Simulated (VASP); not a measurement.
# Mo8Se15 (a cell with a defect) in VASP: a series of runs

The runs below take Mo8Se15 (a cell with a defect) through single point, with PBE.

All numbers are computed with VASP 6.6.1; they aren't measurements. Logs are shortened: lines on timing, memory, paths and dates and some standing lists are left out, and cuts for length are marked.

### Step 1. The cell of the first run

The cell holds a defect, 23 atoms: a = 6.590 Å, b = 6.590 Å, c = 12.928 Å, α = 90.00°, β = 90.00°, γ = 60.00°.

### Step 2. Single point, PBE

INCAR reads:

```
SYSTEM = Mo8Se15
ALGO = Normal ; EDIFF = 1E-6
ENCUT = 520 ; GGA = PE
ISIF = 2 ; ISMEAR = 0
LASPH = .TRUE. ; LCHARG = .FALSE.
LREAL = Auto ; LWAVE = .FALSE.
NBANDS = 118 ; NELM = 80
PREC = Accurate ; SIGMA = 0.1
```

KPOINTS reads:

```
k-points
0
G
  3 3 1
  0 0 0
```

POSCAR reads:

```
Mo8Se15
1.0
    3.2951700000      5.7074000000      0.0000000000
   -3.2951700000      5.7074000000      0.0000000000
    0.0000000000      0.0000000000     12.9281320000
Se Mo
15 8
Direct
    0.1926868562      0.1023352204      0.6331706700
    0.3032353212      0.3939034810      0.1106027537
    0.2020257418      0.1051566880      0.8877420187
    0.3069566325      0.3864666426      0.3651175591
    0.1934199712      0.6132608292      0.6320961915
    0.2947635332      0.8965561570      0.1104219852
    0.1968913843      0.6063300475      0.8874784076
    0.3048896889      0.8983352471      0.3644643325
    0.7050781833      0.1023299184      0.6331719849
    0.6929130152      0.1051533548      0.8877454222
    0.8001841813      0.4000090766      0.3640604845
    0.6988983964      0.6023079322      0.6317915071
    0.8090677738      0.8965537001      0.1104216758
    0.7827876689      0.4347625291      1.0735238471
    0.7971582431      0.8983360275      0.3644632496
    0.1244114892      0.2348813587      0.2335252301
    0.3631565234      0.2737881449      0.7590397437
    0.1371713224      0.7260416993      0.2397564474
    0.3735045690      0.7675018438      0.7603004827
    0.6410834102      0.2348813023      0.2335242245
    0.8603146702      0.2794642133      0.7620534042
    0.6369206152      0.7265387533      0.2325533960
    0.8590975745      0.7675001758      0.7603032673
```

Potentials or basis: VASP PAW PBE potentials, release 64 (Se, Mo_sv).

Command:

```bash
cat potpaw_PBE.64/Se/POTCAR potpaw_PBE.64/Mo_sv/POTCAR > POTCAR
mpirun -np 1 vasp_std > vasp.out
```

OUTCAR:

```text
SYSTEM = Mo8Se15
   EDIFF = 1E-6
   ENCUT = 520
   GGA = PE
   ISIF = 2
   ISMEAR = 0
   LASPH = .TRUE.
   LREAL = Auto
   NELM = 80
   PREC = Accurate

 ion  position               nearest neighbor table
   1  0.193  0.102  0.633-  19 2.52  21 2.53  17 2.54
   2  0.303  0.394  0.111-  16 2.50  20 2.50  18 2.53
   3  0.202  0.105  0.888-  17 2.51  19 2.54  21 2.54
   4  0.307  0.386  0.365-  18 2.53  20 2.56  16 2.56
   5  0.193  0.613  0.632-  19 2.53  23 2.53  17 2.54
   6  0.295  0.897  0.110-  16 2.50  18 2.51  22 2.51
   7  0.197  0.606  0.887-  17 2.52  19 2.53  23 2.53
   8  0.305  0.898  0.364-  18 2.52  22 2.55  16 2.56
   9  0.705  0.102  0.633-  23 2.52  21 2.53  17 2.54
  10  0.693  0.105  0.888-  17 2.51  23 2.54  21 2.54
  11  0.800  0.400  0.364-  16 2.50  20 2.50  22 2.52
  12  0.699  0.602  0.632-  19 2.49  23 2.49  21 2.50
  13  0.809  0.897  0.110-  20 2.50  18 2.51  22 2.51
  14  0.783  0.435  0.074-  22 2.65  20 2.85  16 2.85
  15  0.797  0.898  0.364-  18 2.52  22 2.55  20 2.56
  16  0.124  0.235  0.234-   2 2.50   6 2.50  11 2.50   4 2.56   8 2.56  14 2.85  20 3.19  22 3.23
                            18 3.28  18 3.31  22 3.36  20 3.41
  17  0.363  0.274  0.759-   3 2.51  10 2.51   7 2.52   5 2.54   9 2.54   1 2.54  23 3.29  19 3.29
                            21 3.30  21 3.30  19 3.30  23 3.30
  18  0.137  0.726  0.240-  13 2.51   6 2.51  15 2.52   8 2.52   2 2.53   4 2.53  20 3.28  16 3.28
                            22 3.30  22 3.30  16 3.31  20 3.31
  19  0.374  0.768  0.760-  12 2.49   1 2.52   5 2.53   7 2.53   3 2.54  23 3.20  21 3.21  17 3.29
                            17 3.30  21 3.38  23 3.39
  20  0.641  0.235  0.234-   2 2.50  13 2.50  11 2.50   4 2.56  15 2.56  14 2.85  16 3.19  22 3.23
                            18 3.28  18 3.31  22 3.36  16 3.41
  21  0.860  0.279  0.762-  12 2.50   9 2.53   1 2.53   3 2.54  10 2.54  19 3.21  23 3.21  17 3.30
                            17 3.30  23 3.38  19 3.38
  22  0.637  0.727  0.233-   6 2.51  13 2.51  11 2.52   8 2.55  15 2.55  14 2.65  16 3.23  20 3.23
                            18 3.30  18 3.30  20 3.36  16 3.36
  23  0.859  0.768  0.760-  12 2.49   9 2.52   5 2.53   7 2.53  10 2.54  19 3.20  21 3.21  17 3.29
                            17 3.30  21 3.38  19 3.39

  LATTYP: Found a hexagonal cell.
 ALAT       =     6.5903383896
 C/A-ratio  =     1.9616795430

  Lattice vectors:

 A1 = (   3.2951700000,  -5.7074000000,   0.0000000000)
 A2 = (   3.2951700000,   5.7074000000,   0.0000000000)
 A3 = (   0.0000000000,   0.0000000000,  12.9281320000)

Analysis of symmetry for initial positions (statically):
=====================================================================
 Subroutine PRICEL returns:
 Original cell was already a primitive cell.

 Routine SETGRP: Setting up the symmetry group for a
 hexagonal supercell.

 Subroutine GETGRP returns: Found  1 space group operations
[... 151 lines left out ...]
   NUPDOWN=      -1.0000    fix difference up-down
   EMIN   =  10.00;   EMAX   =-10.00  energy-range for DOS
   EFERMI =   0.00;   METHOD = LEGACY
   ISMEAR =     0;   SIGMA  =   0.10  broadening in eV -4-tet -1-fermi 0-gaus
   EFERMI_NEDOS =   21; number of points for ismear=-14 and -15
   IALGO  =     38    algorithm
   IMIX   =      4    mixing-type and parameters
     AMIX     =   0.40;   BMIX     =  1.00
     AMIX_MAG =   1.60;   BMIX_MAG =  1.00
  volume/ion in A,a.u.               =      21.14       142.68
  Fermi-wavevector in a.u.,A,eV,Ry     =   1.221513  2.308324 20.301161  1.492093
  Thomas-Fermi vector in A             =   2.356692
   LORBIT       =      0    0 simple, 1 ext, 2 COOP (PROOUT), +10 PAW based schemes
   GGA     = PE    functional components
   LHFCALC =     F    Hartree Fock is set to
   AEXX    =    0.0000 exact exchange contribution
   IVDW    =     0    specifies the selected vdW correction
   LEPSILON=     F    determine dielectric tensor
   LRPA    =     F    only Hartree local field effects (RPA)
 non-spin polarized calculation
 Gauss-broadening in eV      SIGMA  =   0.10
  energy-cutoff  :      520.00
  volume of cell :      486.27
 maximum number of plane-waves:     13093
 NGX is ok and might be reduce to    50

 number of electron     202.0000004 magnetization

 Free energy of the ion-electron system (eV)
  ---------------------------------------------------
  ext. energy  EPLUGINS =         0.00000000
  ---------------------------------------------------
  free energy    TOTEN  =      -152.03468199 eV

  energy without entropy =     -152.02672738  energy(sigma->0) =     -152.03070468

 E-fermi :   6.2066     XC(G=0): -10.4285

 val. band max:        6.1317182806   @ k =   0.0000   0.0000   0.0000
 cond. band min:       6.3100808999   @ k =  -0.3333   0.3333   0.0000
 fundamental gap:      0.1783626192
 Fermi energy:         6.2066247628

 k-point     1 :       0.0000    0.0000    0.0000
  band No.  band energies     occupation
      1     -55.2456      2.00000
      2     -55.1865      2.00000
      3     -55.1680      2.00000
      4     -55.1602      2.00000
      5     -55.1429      2.00000
      6     -55.1414      2.00000
[... 569 lines left out ...]
    112       7.7028      0.00000
    113       7.7694      0.00000
 [bands above 113 left out]

------------------------ aborting loop because EDIFF is reached ----------------------------------------

  FORCE on cell =-STRESS in cart. coord.  units (eV):
  Direction    XX          YY          ZZ          XY          YZ          ZX
  --------------------------------------------------------------------------------------
  -------------------------------------------------------------------------------------
  Total        1.2186062      1.0433358      9.9447574     -0.1500182      0.4003363     -0.6971045
  in kB        4.0150601      3.4375796     32.7659577     -0.4942795      1.3190268     -2.2968179
  external PRESSURE =      13.4061991 kB  Pullay stress =       0.0000000 kB

 VOLUME and BASIS-vectors are now :
 -----------------------------------------------------------------------------
  energy-cutoff  :      520.00
  volume of cell :      486.27
      direct lattice vectors                 reciprocal lattice vectors
     3.295170000  5.707400000  0.000000000     0.151737240  0.087605565  0.000000000
    -3.295170000  5.707400000  0.000000000    -0.151737240  0.087605565  0.000000000
     0.000000000  0.000000000 12.928132000     0.000000000  0.000000000  0.077350695

 POSITION                                       TOTAL-FORCE (eV/Angst)
 -----------------------------------------------------------------------------------
      0.29772      1.68381      8.18571        -0.006748      0.035673     -0.149011
     -0.29877      3.97885      1.42989        -0.008059      0.006176     -0.133110
      0.31920      1.75321     11.47685        -0.127608      0.012049     -0.073456
     -0.26200      3.95764      4.72029        -0.024171      0.011335     -0.099401
     -1.38345      4.60405      8.17182        -0.034295      0.019268     -0.112178
     -1.98301      6.79934      1.42755         0.010344      0.003987     -0.112877
[... 15 lines left out ...]
     -0.29531      7.78181      3.00648        -0.064477      0.037630     -0.104258
      0.30183      9.28364      9.82930        -0.041084      0.019355     -0.105598
 -----------------------------------------------------------------------------------
    total drift:                                0.007176     -0.012868     -0.000674

  FREE ENERGIE OF THE ION-ELECTRON SYSTEM (eV)
  ---------------------------------------------------
  free  energy   TOTEN  =      -152.0346819870 eV

  energy  without entropy=     -152.0267273750  energy(sigma->0) =     -152.03070468
```

stdout:

```text
POSCAR found type information on POSCAR SeMo
 POSCAR found :  2 types and      23 ions
 scaLAPACK will be used
 LDA part: xc-table for (Slater+PW92), standard interpolation
 POSCAR, INCAR and KPOINTS ok, starting setup
 FFT: planning ... GRIDC
 FFT: planning ... GRID_SOFT
 FFT: planning ... GRID
 WAVECAR not read
 entering main loop
```

Wall time 12 min (1 thread of Intel Xeon Platinum 8259CL at 2.50GHz (Skylake/Cascade Lake), shared host); peak memory 0.61 GiB.

Results:

- Free energy: -152.0347 eV
- Pressure: 1.3 GPa
- Largest force: 2.794 eV/Å
- Band gap on the k mesh: 0.18 eV

Forces on the atoms (eV/Å):
```
Se  -0.007  0.036 -0.149
Se  -0.008  0.006 -0.133
Se  -0.128  0.012 -0.073
Se  -0.024  0.011 -0.099
Se  -0.034  0.019 -0.112
Se   0.010  0.004 -0.113
Se  -0.051  0.029 -0.044
Se  -0.076 -0.027 -0.049
Se  -0.034 -0.011 -0.150
Se  -0.074  0.105 -0.072
Se  -0.035  0.019 -0.092
Se  -0.042  0.023 -0.175
Se   0.005 -0.011 -0.113
Se   0.873 -0.504  2.605
Se  -0.017  0.079 -0.049
Mo  -0.069  0.002 -0.243
Mo  -0.078  0.045 -0.084
Mo   0.018 -0.010 -0.082
Mo  -0.037  0.026 -0.106
Mo  -0.036  0.059 -0.243
Mo  -0.051  0.030 -0.213
Mo  -0.064  0.038 -0.104
Mo  -0.041  0.019 -0.106
```

Levels at points of the mesh, in eV from the valence-band top:
```tsv
k point	band 97	band 98	band 99	band 100	band 101	band 102	band 103	band 104	band 105	band 106
(0.00, 0.00, 0.00)	-0.88	-0.85	-0.70	-0.21	0.00	0.78	0.79	1.38	1.39	1.45
```

Caveat: the k points lie up to 0.49 Å⁻¹ apart.

[end of part 1 of 2]
